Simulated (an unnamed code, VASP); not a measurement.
**One calculation of BN, two programs**

```
B N
1.0
     0.00000    1.80442    1.80442
     1.80442    0.00000    1.80442
     1.80442    1.80442    0.00000
B N
1 1
Direct
  0.00000 0.00000 0.00000
  0.25000 0.25000 0.25000
```

Change from the starting cell: strained cell.

Alike in both runs: task relaxation of the atoms; functional LDA; k mesh 12 × 12 × 12; occupations gaussian, width 0.02 eV; no spin polarisation.

|  | VASP | unnamed code |
| --- | --- | --- |
| version | VASP 6.6.1 | unnamed code |
| potentials or method | VASP PAW LDA potentials, release 64 (B, N), cutoff 520 eV | scalar-relativistic, plane waves, PAW |
| valence electrons in the cell | 8 | 8 |

```tsv
	VASP	unnamed code	unnamed code less VASP
gap on the k mesh at the Fermi level, each at its own relaxed structure (eV)	4.35	4.36	+0.012
```

LDA's correlation is that of Perdew and Zunger in VASP and of Perdew and Wang (1992) in the unnamed code. The unnamed code's warnings: stress scf threshold loose.

Noted on VASP's run: the relaxation stopped at its first step, so nothing moved.

Run times:

- unnamed code: 0.44 s of wall time on 2 threads of an Intel Xeon 6975P-C (Granite Rapids), started by `dft run input.yaml --threads 2 --pin off --max-ram 6144MiB --backend cpu --events-out ev --progress --plain --runs-dir out`.

Each time is that of a single run on a host shared with other jobs, which can slow it. The unnamed code's time covers its whole relaxation. The unnamed code was a development build. These times show the scale of the cost.
